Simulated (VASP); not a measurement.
# ZrSe2 (P-3m1) in VASP: single point with HSE06

Aim: the single point of ZrSe2 with HSE06.

Program: VASP 6.6.1. These are calculated values, not measurements. Logs are shortened: lines on timing, memory, paths and dates and some standing lists are left out, and cuts for length are marked.

### 1 The cell of the first run

It takes space group P-3m1 (No. 164, trigonal). The conventional cell has a = 3.788 Å, b = 3.788 Å, c = 6.180 Å, α = 90.00°, β = 90.00°, γ = 120.00°. Within 3.5 Å of Zr (site symmetry -3m) lie 6 Se at 2.69 Å. Within 3.5 Å of Se (site symmetry 3m) lie 3 Zr at 2.69 Å.

### 2 Single point, HSE06

The input, POSCAR:

```
ZrSe2
1.0
    3.7881123217      0.0000000000      0.0000000000
   -1.8940561609      3.2806015030      0.0000000000
    0.0000000000      0.0000000000      6.1800626954
Zr Se
1 2
Direct
    0.0000000000      0.0000000000      0.0000000000
    0.3333333333      0.6666666667      0.2538098229
    0.6666666667      0.3333333333      0.7461901771
```

The input, INCAR.step1:

```
  PREC = Accurate
  ENCUT = 400
  EDIFF = 1E-5
  ISMEAR = 0
  SIGMA = 0.01
  LREAL = False
  LASPH = True
  NELM = 120
  ALGO = Normal
  ISIF = 2
  LWAVE = True
  NBANDS = 19
  GGA = PE
  GGA_COMPAT = False
```

The input, INCAR.step2:

```
  PREC = Accurate
  ENCUT = 400
  EDIFF = 1E-6
  ISMEAR = 0
  SIGMA = 0.01
  LREAL = False
  LASPH = True
  NELM = 120
  ALGO = Normal
  ISIF = 2
  LWAVE = False
  LCHARG = True
  GGA = PE
  LHFCALC = True
  HFSCREEN = 0.2079
  PRECFOCK = Normal
  LELF = True
  LVHAR = True
  NBANDS = 19
  ISTART = 1
  GGA_COMPAT = False
```

The input, KPOINTS:

```
Automatic mesh
0
Gamma
  6 6 4
```

Potentials or basis: VASP PAW PBE potentials, release 64 (Zr_sv, Se).

Run with:

```console
> cat potpaw_PBE.64/Zr_sv/POTCAR potpaw_PBE.64/Se/POTCAR > POTCAR
> cp INCAR.step1 INCAR
> mpirun -np 1 vasp_std > vasp.out
> cp INCAR.step2 INCAR
> mpirun -np 1 vasp_std > vasp.out
```

OUTCAR:

```text
PREC = Accurate
   ENCUT = 400
   EDIFF = 1E-6
   ISMEAR = 0
   LREAL = False
   LASPH = True
   NELM = 120
   ISIF = 2
   GGA = PE
   LHFCALC = True
   HFSCREEN = 0.2079
   PRECFOCK = Normal
   ISTART = 1

 ion  position               nearest neighbor table
   1  0.000  0.000  0.000-   2 2.69   3 2.69   3 2.69   2 2.69   3 2.69   2 2.69
   2  0.333  0.667  0.254-   1 2.69   1 2.69   1 2.69
   3  0.667  0.333  0.746-   1 2.69   1 2.69   1 2.69

  LATTYP: Found a hexagonal cell.
 ALAT       =     3.7881123217
 C/A-ratio  =     1.6314359688

  Lattice vectors:

 A1 = (   3.7881123217,   0.0000000000,   0.0000000000)
 A2 = (  -1.8940561609,   3.2806015030,   0.0000000000)
 A3 = (   0.0000000000,   0.0000000000,   6.1800626954)

Analysis of symmetry for initial positions (statically):
=====================================================================
 Subroutine PRICEL returns:
 Original cell was already a primitive cell.

 Routine SETGRP: Setting up the symmetry group for a
 hexagonal supercell.

 Subroutine GETGRP returns: Found 12 space group operations
 (whereof 12 operations were pure point group operations)
 out of a pool of 24 trial point group operations.

The static configuration has the point symmetry D_3d.

Analysis of symmetry for dynamics (positions and initial velocities):
=====================================================================
 Subroutine PRICEL returns:
 Original cell was already a primitive cell.

 Routine SETGRP: Setting up the symmetry group for a
 hexagonal supercell.

 Subroutine GETGRP returns: Found 12 space group operations
 (whereof 12 operations were pure point group operations)
 out of a pool of 24 trial point group operations.

The dynamic configuration has the point symmetry D_3d.

 Subroutine INISYM returns: Found 12 space group operations
 (whereof 12 operations are pure point group operations),
 and found     1 'primitive' translations

----------------------------------------------------------------------------------------

                                     Primitive cell

  volume of cell :      76.8014

  direct lattice vectors                    reciprocal lattice vectors
     3.788112322  0.000000000  0.000000000     0.263983725  0.152411074  0.000000000
    -1.894056161  3.280601503  0.000000000     0.000000000  0.304822149  0.000000000
     0.000000000  0.000000000  6.180062695     0.000000000  0.000000000  0.161810656

  length of vectors
     3.788112322  3.788112322  6.180062695     0.304822149  0.304822149  0.161810656

  position of ions in fractional coordinates (direct lattice)
     0.000000000  0.000000000  0.000000000
     0.333333333  0.666666667  0.253809823
     0.666666667  0.333333333  0.746190177

  ion indices of the primitive-cell ions
   primitive index   ion index
                 1           1
                 2           2
                 3           3

----------------------------------------------------------------------------------------

 KPOINTS: Automatic mesh

Automatic generation of k-mesh.
 Grid dimensions read from file:
 generate k-points for:    6    6    4

 Generating k-lattice:

  Cartesian coordinates                     Fractional coordinates (reciprocal lattice)
     0.043997287  0.025401846  0.000000000     0.166666667 -0.000000000  0.000000000
     0.000000000  0.050803691  0.000000000     0.000000000  0.166666667  0.000000000
     0.000000000  0.000000000  0.040452664     0.000000000  0.000000000  0.250000000

  Length of vectors
     0.050803691  0.050803691  0.040452664

  Shift w.r.t. Gamma in fractional coordinates (k-lattice)
     0.000000000  0.000000000  0.000000000

 Subroutine IBZKPT returns following result:
 ===========================================

 Found     24 irreducible k-points:

 Following reciprocal coordinates:
            Coordinates               Weight
  0.000000  0.000000  0.000000      1.000000
  0.166667 -0.000000  0.000000      6.000000
  0.333333 -0.000000  0.000000      6.000000
  0.500000  0.000000  0.000000      3.000000
  0.166667  0.166667  0.000000      6.000000
  0.333333  0.166667  0.000000     12.000000
[... 16 lines left out ...]
  0.333333  0.166667  0.500000     12.000000
  0.333333  0.333333  0.500000      2.000000
   k-points           NKPTS =     24   k-points in BZ     NKDIM =    144   number of bands    NBANDS=     19
   number of dos      NEDOS =    301   number of ions     NIONS =      3
   total plane-waves  NPLWV =  31360
   dimension x,y,z NGX =    28 NGY =   28 NGZ =   40
   dimension x,y,z NGXF=    56 NGYF=   56 NGZF=   80
   ions per type =               1   2
   NGX,Y,Z   is equivalent  to a cutoff of  12.29, 12.29, 10.76 a.u.
   NGXF,Y,Z  is equivalent  to a cutoff of  24.58, 24.58, 21.52 a.u.
 SYSTEM =  unknown system
   PREC   = accura    normal or accurate (medium, high low for compatibility)
   ISTART =      1    job   : 0-new  1-cont  2-samecut
   ICHARG =      0    charge: 1-file 2-atom 10-const
   ISPIN  =      1    spin polarized calculation?
   LNONCOLLINEAR =      F non collinear calculations
   LSORBIT =      F    spin-orbit coupling
   LASPH  =      T    aspherical Exc in radial PAW
   ENCUT  =  400.0 eV  29.40 Ry    5.42 a.u.   6.18  6.18 10.08*2*pi/ulx,y,z
   NELM   =    120;   NELMIN=  2; NELMDL=  0     # of ELM steps
   EDIFF  = 0.1E-05   stopping-criterion for ELM
   LREAL  =      F    real-space projection
   EDIFFG = 0.1E-04   stopping-criterion for IOM
   NSW    =      0    number of steps for IOM
   IBRION =     -1    ionic relax: 0-MD 1-quasi-New 2-CG
   NFREE  =      0    steps in history (QN), initial steepest desc. (CG)
   ISIF   =      2    stress and relaxation
   ISYM   =      3    0-nonsym 1-usesym 2-fastsym
   POTIM  = 0.5000    time-step for ionic-motion
   TEBEG  =    0.0;   TEEND  =   0.0 temperature during run
   PSTRESS=    0.0 pullay stress
   NELECT =      24.0000    total number of electrons
   NUPDOWN=      -1.0000    fix difference up-down
   EMIN   =  10.00;   EMAX   =-10.00  energy-range for DOS
   EFERMI =   0.00;   METHOD = LEGACY
   ISMEAR =     0;   SIGMA  =   0.01  broadening in eV -4-tet -1-fermi 0-gaus
   EFERMI_NEDOS =   21; number of points for ismear=-14 and -15
   IALGO  =     38    algorithm
   IMIX   =      1    mixing-type and parameters
     AMIX     =   0.40;   BMIX     =  1.00
     AMIX_MAG =   1.60;   BMIX_MAG =  1.00
  volume/ion in A,a.u.               =      25.60       172.76
  Fermi-wavevector in a.u.,A,eV,Ry     =   1.110935  2.099364 16.792007  1.234178
  Thomas-Fermi vector in A             =   2.247493
   LORBIT       =      0    0 simple, 1 ext, 2 COOP (PROOUT), +10 PAW based schemes
   GGA     = PE    functional components
   LHFCALC =     T    Hartree Fock is set to
   PRECFOCK=normal    Normal, Fast or Accurate (Low or Medium for compatibility)
   ENCUT4O =  -1.0   cutoff for four orbital integrals eV
   NKREDX  =     1    reduce k-point grid by
   NKREDY  =     1    reduce k-point grid by
   NKREDZ  =     1    reduce k-point grid by
   AEXX    =    0.2500 exact exchange contribution
   HFSCREEN=    0.2079 screening length (either q_TF or 0.3 A-1)
   HFSCREENC=   0.2079 screening length for correlation (either q_TF or 0.3 A-1)
   ENCUTFOCK=  -1.0 apply spherical cutoff to Coloumb kernel
   IVDW    =     0    specifies the selected vdW correction
   LEPSILON=     F    determine dielectric tensor
   LRPA    =     F    only Hartree local field effects (RPA)
 non-spin polarized calculation
 Gauss-broadening in eV      SIGMA  =   0.01
  energy-cutoff  :      400.00
  volume of cell :       76.80
 maximum number of plane-waves:      1406
 NGX is ok and might be reduce to    28

 number of electron      24.0000000 magnetization

 Free energy of the ion-electron system (eV)
  ---------------------------------------------------
  ext. energy  EPLUGINS =         0.00000000
  ---------------------------------------------------
  free energy    TOTEN  =       -23.32891260 eV

  energy without entropy =      -23.32891260  energy(sigma->0) =      -23.32891260

 E-fermi :   4.1016     XC(G=0):  -7.8974

 val. band max:        3.8928965553   @ k =   0.0000   0.0000   0.0000
 cond. band min:       4.8573767078   @ k =   0.5000   0.0000   0.5000
 fundamental gap:      0.9644801525
 Fermi energy:         4.1016124507

 k-point     1 :       0.0000    0.0000    0.0000
  band No.  band energies     occupation
      1     -49.1637      2.00000
      2     -25.8150      2.00000
      3     -25.6790      2.00000
      4     -25.6790      2.00000
      5     -10.6482      2.00000
      6      -9.2173      2.00000
[... 11 lines left out ...]
     18       9.5496      0.00000
     19       9.6986      0.00000

 k-point     2 :       0.1667   -0.0000    0.0000
  band No.  band energies     occupation
      1     -49.1601      2.00000
      2     -25.8025      2.00000
      3     -25.7357      2.00000
      4     -25.6913      2.00000
      5     -10.3742      2.00000
      6      -9.2426      2.00000
[... 11 lines left out ...]
     18      10.8836      0.00000
     19      11.5042      0.00000

 k-point     3 :       0.3333   -0.0000    0.0000
  band No.  band energies     occupation
      1     -49.1528      2.00000
      2     -25.8480      2.00000
      3     -25.7766      2.00000
      4     -25.7158      2.00000
      5      -9.7747      2.00000
      6      -9.2779      2.00000
[... 11 lines left out ...]
     18      11.4570      0.00000
     19      12.0518      0.00000

 k-point     4 :       0.5000    0.0000    0.0000
  band No.  band energies     occupation
      1     -49.1492      2.00000
      2     -25.9028      2.00000
      3     -25.7640      2.00000
      4     -25.7280      2.00000
      5      -9.5067      2.00000
      6      -9.2135      2.00000
[... 11 lines left out ...]
     18      10.5770      0.00000
     19      12.0888      0.00000

 k-point     5 :       0.1667    0.1667    0.0000
  band No.  band energies     occupation
      1     -49.1546      2.00000
      2     -25.8089      2.00000
      3     -25.7839      2.00000
      4     -25.7205      2.00000
      5      -9.9263      2.00000
      6      -9.2780      2.00000
[... 11 lines left out ...]
     18      12.4980      0.00000
     19      13.0545      0.00000

 k-point     6 :       0.3333    0.1667    0.0000
  band No.  band energies     occupation
      1     -49.1492      2.00000
      2     -25.8734      2.00000
      3     -25.7656      2.00000
      4     -25.7568      2.00000
      5      -9.4536      2.00000
      6      -9.2695      2.00000
[... 11 lines left out ...]
     18      11.6650      0.00000
     19      12.3358      0.00000

 k-point     7 :       0.3333    0.3333    0.0000
  band No.  band energies     occupation
      1     -49.1474      2.00000
      2     -25.8327      2.00000
      3     -25.8327      2.00000
      4     -25.7588      2.00000
      5      -9.2721      2.00000
      6      -9.2721      2.00000
[... 11 lines left out ...]
     18      11.2563      0.00000
     19      13.8287      0.00000

 k-point     8 :       0.0000    0.0000    0.2500
  band No.  band energies     occupation
      1     -49.1637      2.00000
      2     -25.8152      2.00000
      3     -25.6790      2.00000
      4     -25.6790      2.00000
      5     -10.5198      2.00000
      6      -9.4158      2.00000
[... 256 lines left out ...]
 k-point    20 :       0.3333   -0.0000    0.5000
  band No.  band energies     occupation
      1     -49.1528      2.00000
      2     -25.8479      2.00000
      3     -25.7766      2.00000
      4     -25.7159      2.00000
      5      -9.6708      2.00000
      6      -9.3869      2.00000
[... 11 lines left out ...]
     18      10.6833      0.00000
     19      11.3824      0.00000

 k-point    21 :       0.5000    0.0000    0.5000
  band No.  band energies     occupation
      1     -49.1492      2.00000
      2     -25.9025      2.00000
      3     -25.7639      2.00000
      4     -25.7281      2.00000
      5      -9.6197      2.00000
      6      -9.0746      2.00000
[... 11 lines left out ...]
     18      10.1994      0.00000
     19      11.1962      0.00000

 k-point    22 :       0.1667    0.1667    0.5000
  band No.  band energies     occupation
      1     -49.1546      2.00000
      2     -25.8088      2.00000
      3     -25.7839      2.00000
      4     -25.7205      2.00000
      5      -9.6654      2.00000
      6      -9.5661      2.00000
[... 11 lines left out ...]
     18      12.2426      0.00000
     19      12.6838      0.00000

 k-point    23 :       0.3333    0.1667    0.5000
  band No.  band energies     occupation
      1     -49.1492      2.00000
      2     -25.8732      2.00000
      3     -25.7655      2.00000
      4     -25.7568      2.00000
      5      -9.5085      2.00000
      6      -9.2061      2.00000
[... 11 lines left out ...]
     18      11.0441      0.00000
     19      11.9078      0.00000

 k-point    24 :       0.3333    0.3333    0.5000
  band No.  band energies     occupation
      1     -49.1474      2.00000
      2     -25.8325      2.00000
      3     -25.8325      2.00000
      4     -25.7586      2.00000
      5      -9.2749      2.00000
      6      -9.2749      2.00000
[... 11 lines left out ...]
     18      12.3756      0.00000
     19      12.3756      0.00000

------------------------ aborting loop because EDIFF is reached ----------------------------------------

  FORCE on cell =-STRESS in cart. coord.  units (eV):
  Direction    XX          YY          ZZ          XY          YZ          ZX
  --------------------------------------------------------------------------------------
  -------------------------------------------------------------------------------------
  Total        0.0046870      0.0046870      0.2370210     -0.0000000      0.0000000     -0.0000000
  in kB        0.0977771      0.0977771      4.9445659     -0.0000000      0.0000000     -0.0000000
  external PRESSURE =       1.7133734 kB  Pullay stress =       0.0000000 kB

 VOLUME and BASIS-vectors are now :
 -----------------------------------------------------------------------------
  energy-cutoff  :      400.00
  volume of cell :       76.80
      direct lattice vectors                 reciprocal lattice vectors
     3.788112322  0.000000000  0.000000000     0.263983725  0.152411074  0.000000000
    -1.894056161  3.280601503  0.000000000     0.000000000  0.304822149  0.000000000
     0.000000000  0.000000000  6.180062695     0.000000000  0.000000000  0.161810656

 POSITION                                       TOTAL-FORCE (eV/Angst)
 -----------------------------------------------------------------------------------
      0.00000      0.00000      0.00000        -0.000000      0.000000     -0.000000
     -0.00000      2.18707      1.56856         0.000000      0.000000     -0.153696
      1.89406      1.09353      4.61150        -0.000000      0.000000      0.153696
 -----------------------------------------------------------------------------------
    total drift:                                0.000000     -0.000000      0.000000

  FREE ENERGIE OF THE ION-ELECTRON SYSTEM (eV)
  ---------------------------------------------------
  free  energy   TOTEN  =       -23.3289125984 eV

  energy  without entropy=      -23.3289125984  energy(sigma->0) =      -23.32891260
```

Wall time 1.9 h (1 thread of Oxide Virtual Turin-like, shared host); peak memory 0.27 GiB.

What came out:

| Quantity | Value |
| --- | --- |
| Free energy | -23.3289 eV |
| Pressure | 0.2 GPa |
| Largest force | 0.154 eV/Å |
| Band gap on the k mesh | 0.96 eV (least direct gap 1.80 eV) |

Forces in eV/Å, atoms in the order of the input:
```
Zr   0.000  0.000  0.000
Se   0.000  0.000 -0.154
Se   0.000  0.000  0.154
```

Caveat: the PAW data sets were made with another functional, which shifts forces and pressure a little; this functional lacks dispersion, which binds layers or chains, so the pressure and a relaxed spacing across them are unreliable. A k mesh can miss the band edges.
